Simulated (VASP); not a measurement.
# AlN (P2_1/m) in VASP: single point with PBEsol

Aim: the single point of AlN with PBEsol.

Program: VASP 6.6.1. These are calculated values, not measurements. Logs are shortened: lines on timing, memory, paths and dates and some standing lists are left out, and cuts for length are marked.

**1. The cell of the first run**

Symmetry: P2_1/m, No. 11, monoclinic system. The conventional cell has a = 3.285 Å, b = 4.188 Å, c = 3.312 Å, α = 90.00°, β = 119.19°, γ = 90.00°. Within 2.5 Å of Al (site symmetry m) lie 5 N at 1.90 to 2.09 Å. N (site symmetry m) has 5 Al at 1.90 to 2.09 Å within 2.5 Å.

**2. Single point, PBEsol**

INCAR

```
SYSTEM = AlN
PREC     = Accurate       ! precision mode
ENCUT    = 600            ! plane-wave cutoff, eV
EDIFF    = 1E-6           ! SCF threshold, eV
ISMEAR   = 0              ! smearing method
SIGMA    = 0.05           ! smearing width, eV
LREAL    = .FALSE.        ! projectors in reciprocal space
LASPH    = .TRUE.         ! aspherical terms in the spheres
NELM     = 120            ! most SCF steps
ALGO     = Normal         ! electronic algorithm
ISIF     = 2              ! what is computed and relaxed
LWAVE    = .FALSE.        ! write WAVECAR
LCHARG   = .TRUE.         ! write CHGCAR
GGA      = PS             ! functional
LELF     = .TRUE.         ! ELF
LVHAR    = .TRUE.       
NBANDS   = 16             ! bands
GGA_COMPAT= .FALSE.
```

KPOINTS

```
Automatic mesh
0
G
  12 12 6
  0 0 0
```

POSCAR

```
AlN
1.0
    3.3121157418      0.0309682822      0.0000000000
   -1.6292385518      2.8528922316      0.0000000000
    0.0000000000      0.0000000000      4.1875630000
Al N
2 2
Direct
    0.3333333333      0.6666666667      0.7500000000
    0.6666666667      0.3333333333      0.2500000000
    0.3333333333      0.6666666667      0.2500000000
    0.6666666667      0.3333333333      0.7500000000
```

Potentials or basis: VASP PAW PBE potentials, release 64 (Al, N).

Command:

```sh
$ cat potpaw_PBE.64/Al/POTCAR potpaw_PBE.64/N/POTCAR > POTCAR
$ mpirun -np 1 vasp_std > vasp.out
```

OUTCAR:

```text
SYSTEM = AlN
   PREC = Accurate
   ENCUT = 600
   EDIFF = 1E-6
   ISMEAR = 0
   LREAL = .FALSE.
   LASPH = .TRUE.
   NELM = 120
   ISIF = 2
   GGA = PS

 ion  position               nearest neighbor table
   1  0.333  0.667  0.750-   4 1.90   4 1.91   4 1.93   3 2.09   3 2.09   2 2.83   2 2.83   2 2.84
                             2 2.84   2 2.85   2 2.85
   2  0.667  0.333  0.250-   3 1.90   3 1.91   3 1.93   4 2.09   4 2.09   1 2.83   1 2.83   1 2.84
                             1 2.84   1 2.85   1 2.85
   3  0.333  0.667  0.250-   2 1.90   2 1.91   2 1.93   1 2.09   1 2.09
   4  0.667  0.333  0.750-   1 1.90   1 1.91   1 1.93   2 2.09   2 2.09

  Warning from LATTYP: Monoclinic adjustment (A1->A3, A2->A1, A3->A2)!
  LATTYP: Found a simple monoclinic cell.
 ALAT       =     3.2853329122
 B/A-ratio  =     1.2746236415
 C/A-ratio  =     1.0081963088
 COS(beta)  =    -0.4877721701

  Lattice vectors:

 A1 = (  -1.6292385518,   2.8528922316,   0.0000000000)
 A2 = (   0.0000000000,   0.0000000000,   4.1875630000)
 A3 = (   3.3121157418,   0.0309682822,   0.0000000000)

Analysis of symmetry for initial positions (statically):
=====================================================================
 Subroutine PRICEL returns:
 Original cell was already a primitive cell.

 Routine SETGRP: Setting up the symmetry group for a
 simple monoclinic supercell.

 Subroutine GETGRP returns: Found  4 space group operations
 (whereof  2 operations were pure point group operations)
 out of a pool of  4 trial point group operations.

The static configuration has the point symmetry S_2 .
 The point group associated with its full space group is C_2h.

Analysis of symmetry for dynamics (positions and initial velocities):
=====================================================================
 Subroutine PRICEL returns:
 Original cell was already a primitive cell.

 Routine SETGRP: Setting up the symmetry group for a
 simple monoclinic supercell.

 Subroutine GETGRP returns: Found  4 space group operations
 (whereof  2 operations were pure point group operations)
 out of a pool of  4 trial point group operations.

The dynamic configuration has the point symmetry S_2 .
 The point group associated with its full space group is C_2h.

 Subroutine INISYM returns: Found  4 space group operations
 (whereof  2 operations are pure point group operations),
 and found     1 'primitive' translations

----------------------------------------------------------------------------------------

                                     Primitive cell

  volume of cell :      39.7800

  direct lattice vectors                    reciprocal lattice vectors
     3.312115742  0.030968282  0.000000000     0.300318229  0.171506666  0.000000000
    -1.629238552  2.852892232  0.000000000    -0.003259969  0.348659764  0.000000000
     0.000000000  0.000000000  4.187563000     0.000000000  0.000000000  0.238802377

  length of vectors
     3.312260515  3.285332912  4.187563000     0.345840390  0.348675004  0.238802377

  position of ions in fractional coordinates (direct lattice)
     0.333333333  0.666666667  0.750000000
     0.666666667  0.333333333  0.250000000
     0.333333333  0.666666667  0.250000000
     0.666666667  0.333333333  0.750000000

  ion indices of the primitive-cell ions
   primitive index   ion index
                 1           1
                 2           2
                 3           3
                 4           4

----------------------------------------------------------------------------------------

 KPOINTS: Automatic mesh

Automatic generation of k-mesh.
 Grid dimensions read from file:
 generate k-points for:   12   12    6

 Generating k-lattice:

  Cartesian coordinates                     Fractional coordinates (reciprocal lattice)
     0.025026519  0.014292222  0.000000000     0.083333333  0.000000000  0.000000000
    -0.000271664  0.029054980  0.000000000     0.000000000  0.083333333  0.000000000
     0.000000000  0.000000000  0.039800396     0.000000000  0.000000000  0.166666667

  Length of vectors
     0.028820032  0.029056250  0.039800396

  Shift w.r.t. Gamma in fractional coordinates (k-lattice)
     0.000000000  0.000000000  0.000000000

 Subroutine IBZKPT returns following result:
 ===========================================

 Found    296 irreducible k-points:

 Following reciprocal coordinates:
            Coordinates               Weight
  0.000000  0.000000  0.000000      1.000000
  0.083333 -0.000000  0.000000      2.000000
  0.166667  0.000000  0.000000      2.000000
  0.250000 -0.000000  0.000000      2.000000
  0.333333  0.000000  0.000000      2.000000
  0.416667 -0.000000  0.000000      2.000000
[... 16 lines left out ...]
  0.250000  0.166667  0.000000      2.000000
  0.333333  0.166667  0.000000      2.000000
 [... further k-points ...]
   k-points           NKPTS =    296   k-points in BZ     NKDIM =    296   number of bands    NBANDS=     16
   number of dos      NEDOS =    301   number of ions     NIONS =      4
   total plane-waves  NPLWV =  28224
   dimension x,y,z NGX =    28 NGY =   28 NGZ =   36
   dimension x,y,z NGXF=    56 NGYF=   56 NGZF=   72
   ions per type =               2   2
   NGX,Y,Z   is equivalent  to a cutoff of  14.05, 14.17, 14.29 a.u.
   NGXF,Y,Z  is equivalent  to a cutoff of  28.11, 28.34, 28.58 a.u.
 SYSTEM =  AlN
   PREC   = accura    normal or accurate (medium, high low for compatibility)
   ISTART =      0    job   : 0-new  1-cont  2-samecut
   ICHARG =      2    charge: 1-file 2-atom 10-const
   ISPIN  =      1    spin polarized calculation?
   LNONCOLLINEAR =      F non collinear calculations
   LSORBIT =      F    spin-orbit coupling
   LASPH  =      T    aspherical Exc in radial PAW
   ENCUT  =  600.0 eV  44.10 Ry    6.64 a.u.   6.62  6.56  8.36*2*pi/ulx,y,z
   NELM   =    120;   NELMIN=  2; NELMDL= -5     # of ELM steps
   EDIFF  = 0.1E-05   stopping-criterion for ELM
   LREAL  =      F    real-space projection
   EDIFFG = 0.1E-04   stopping-criterion for IOM
   NSW    =      0    number of steps for IOM
   IBRION =     -1    ionic relax: 0-MD 1-quasi-New 2-CG
   NFREE  =      0    steps in history (QN), initial steepest desc. (CG)
   ISIF   =      2    stress and relaxation
   ISYM   =      2    0-nonsym 1-usesym 2-fastsym
   POTIM  = 0.5000    time-step for ionic-motion
   TEBEG  =    0.0;   TEEND  =   0.0 temperature during run
   PSTRESS=    0.0 pullay stress
   NELECT =      16.0000    total number of electrons
   NUPDOWN=      -1.0000    fix difference up-down
   EMIN   =  10.00;   EMAX   =-10.00  energy-range for DOS
   EFERMI =   0.00;   METHOD = LEGACY
   ISMEAR =     0;   SIGMA  =   0.05  broadening in eV -4-tet -1-fermi 0-gaus
   EFERMI_NEDOS =   21; number of points for ismear=-14 and -15
   IALGO  =     38    algorithm
   IMIX   =      4    mixing-type and parameters
     AMIX     =   0.40;   BMIX     =  1.00
     AMIX_MAG =   1.60;   BMIX_MAG =  1.00
  volume/ion in A,a.u.               =       9.95        67.11
  Fermi-wavevector in a.u.,A,eV,Ry     =   1.208444  2.283628 19.869086  1.460337
  Thomas-Fermi vector in A             =   2.344051
   LORBIT       =      0    0 simple, 1 ext, 2 COOP (PROOUT), +10 PAW based schemes
   GGA     = PS    functional components
   LHFCALC =     F    Hartree Fock is set to
   AEXX    =    0.0000 exact exchange contribution
   IVDW    =     0    specifies the selected vdW correction
   LEPSILON=     F    determine dielectric tensor
   LRPA    =     F    only Hartree local field effects (RPA)
 non-spin polarized calculation
 Gauss-broadening in eV      SIGMA  =   0.05
  energy-cutoff  :      600.00
  volume of cell :       39.78
 maximum number of plane-waves:      1349
   NGX = 13   NGY = 13   NGZ = 17

 number of electron      16.0000002 magnetization

 Free energy of the ion-electron system (eV)
  ---------------------------------------------------
  ext. energy  EPLUGINS =         0.00000000
  ---------------------------------------------------
  free energy    TOTEN  =       -30.93396592 eV

  energy without entropy =      -30.93396592  energy(sigma->0) =      -30.93396592

 E-fermi :   8.1225     XC(G=0): -11.3534

 val. band max:        7.8601649475   @ k =   0.0000   0.0000   0.0000
 cond. band min:      11.0455145021   @ k =   0.0000   0.0000   0.0000
 fundamental gap:      3.1853495546
 Fermi energy:         8.1224586131

 k-point     1 :       0.0000    0.0000    0.0000
  band No.  band energies     occupation
      1      -8.9069      2.00000
      2      -5.2337      2.00000
      3       0.9369      2.00000
      4       4.5399      2.00000
      5       4.6150      2.00000
      6       6.2037      2.00000
[... 8 lines left out ...]
     15      19.4384      0.00000
     16      19.6484      0.00000

 k-point     2 :       0.0833   -0.0000    0.0000
  band No.  band energies     occupation
      1      -8.8285      2.00000
      2      -5.2310      2.00000
      3       1.0212      2.00000
      4       4.2357      2.00000
      5       4.4991      2.00000
      6       5.9210      2.00000
[... 8 lines left out ...]
     15      19.3408      0.00000
     16      19.4017      0.00000

 k-point     3 :       0.1667    0.0000    0.0000
  band No.  band energies     occupation
      1      -8.5990      2.00000
      2      -5.2375      2.00000
      3       1.2701      2.00000
      4       3.4890      2.00000
      5       4.2337      2.00000
      6       5.2985      2.00000
[... 8 lines left out ...]
     15      18.7211      0.00000
     16      19.8816      0.00000

 k-point     4 :       0.2500   -0.0000    0.0000
  band No.  band energies     occupation
      1      -8.2371      2.00000
      2      -5.2934      2.00000
      3       1.6701      2.00000
      4       2.6320      2.00000
      5       3.9334      2.00000
      6       4.6309      2.00000
[... 8 lines left out ...]
     15      18.0484      0.00000
     16      20.3165      0.00000
[... 324 lines left out ...]
 k-point    22 :       0.1667    0.1667    0.0000
  band No.  band energies     occupation
      1      -8.0286      2.00000
      2      -5.3387      2.00000
      3       1.9055      2.00000
      4       2.7232      2.00000
      5       2.9385      2.00000
      6       4.8813      2.00000
[... 8 lines left out ...]
     15      18.6499      0.00000
     16      20.2812      0.00000

 k-point    23 :       0.2500    0.1667    0.0000
  band No.  band energies     occupation
      1      -7.5921      2.00000
      2      -5.5046      2.00000
      3       1.9625      2.00000
      4       2.4131      2.00000
      5       2.8543      2.00000
      6       4.4330      2.00000
[... 8 lines left out ...]
     15      19.6582      0.00000
     16      20.4609      0.00000

 k-point    24 :       0.3333    0.1667    0.0000
  band No.  band energies     occupation
      1      -7.1412      2.00000
      2      -5.7569      2.00000
      3       1.4462      2.00000
      4       2.9646      2.00000
      5       2.9758      2.00000
      6       3.9153      2.00000
[... 8 lines left out ...]
     15      20.2601      0.00000
     16      20.6164      0.00000

 [... further k-points ...]
[... 5 lines left out ...]
  --------------------------------------------------------------------------------------
  -------------------------------------------------------------------------------------
  Total       -0.7995180     -0.8133075     -1.0568886     -0.7688601      0.0000000      0.0000000
  in kB      -32.2013277    -32.7567144    -42.5671689    -30.9665541      0.0000000      0.0000000
  external PRESSURE =     -35.8417370 kB  Pullay stress =       0.0000000 kB

 VOLUME and BASIS-vectors are now :
 -----------------------------------------------------------------------------
  energy-cutoff  :      600.00
  volume of cell :       39.78
      direct lattice vectors                 reciprocal lattice vectors
     3.312115742  0.030968282  0.000000000     0.300318229  0.171506666  0.000000000
    -1.629238552  2.852892232  0.000000000    -0.003259969  0.348659764  0.000000000
     0.000000000  0.000000000  4.187563000     0.000000000  0.000000000  0.238802377

 POSITION                                       TOTAL-FORCE (eV/Angst)
 -----------------------------------------------------------------------------------
      0.01788      1.91225      3.14067        -0.201872      0.007825      0.000000
      1.66500      0.97161      1.04689         0.201872     -0.007825      0.000000
      0.01788      1.91225      1.04689        -0.249338      0.007867      0.000000
      1.66500      0.97161      3.14067         0.249338     -0.007867      0.000000
 -----------------------------------------------------------------------------------
    total drift:                                0.000000     -0.000000     -0.000000

  FREE ENERGIE OF THE ION-ELECTRON SYSTEM (eV)
  ---------------------------------------------------
  free  energy   TOTEN  =       -30.9339659166 eV

  energy  without entropy=      -30.9339659166  energy(sigma->0) =      -30.93396592
```

Run time: 3.4 min. Hardware: 1 thread of AMD EPYC 7R43 (Zen 3), shared host; peak memory 0.28 GiB.

Results:

```
Free energy            : -30.9340 eV
Pressure               : -3.6 GPa
Largest force          : 0.249 eV/Å
Band gap on the k mesh : 3.19 eV
```

Forces on the atoms (eV/Å):
```
Al  -0.202  0.008  0.000
Al   0.202 -0.008  0.000
N   -0.249  0.008  0.000
N    0.249 -0.008  0.000
```

Stress tensor (GPa, compression positive):
```
-3.22 -3.10  0.00
-3.10 -3.28  0.00
 0.00  0.00 -4.26
```

Levels at points of the mesh, in eV from the valence-band top:
```csv
k point,band 4,band 5,band 6,band 7,band 8,band 9,band 10,band 11,band 12,band 13
"(0.00, 0.00, 0.00)",-3.32,-3.25,-1.66,-1.57,0.00,3.19,4.33,8.00,8.29,11.01
"(0.50, 0.00, 0.00)",-4.83,-4.41,-4.32,-2.88,-1.41,3.90,7.07,7.14,9.21,9.23
"(0.00, 0.50, 0.00)",-4.76,-4.50,-4.33,-2.92,-1.46,3.76,7.02,7.05,9.07,9.26
"(0.50, 0.50, 0.00)",-4.70,-4.60,-4.34,-2.95,-1.51,3.62,6.90,7.04,8.91,9.32
"(0.00, 0.00, 0.50)",-3.74,-2.52,-2.52,-2.45,-2.45,5.56,5.56,8.18,8.18,8.48
"(0.50, 0.00, 0.50)",-7.32,-3.18,-3.18,-1.75,-1.75,5.04,5.04,9.16,9.16,11.27
"(0.00, 0.50, 0.50)",-7.30,-3.26,-3.26,-1.76,-1.76,4.95,4.95,9.17,9.17,11.29
"(0.50, 0.50, 0.50)",-7.27,-3.34,-3.34,-1.77,-1.77,4.86,4.86,9.18,9.18,11.37
```

Caveat: the cell stands under tension; the PAW data sets were made with another functional, which shifts forces and pressure a little. A k mesh can miss the band edges.
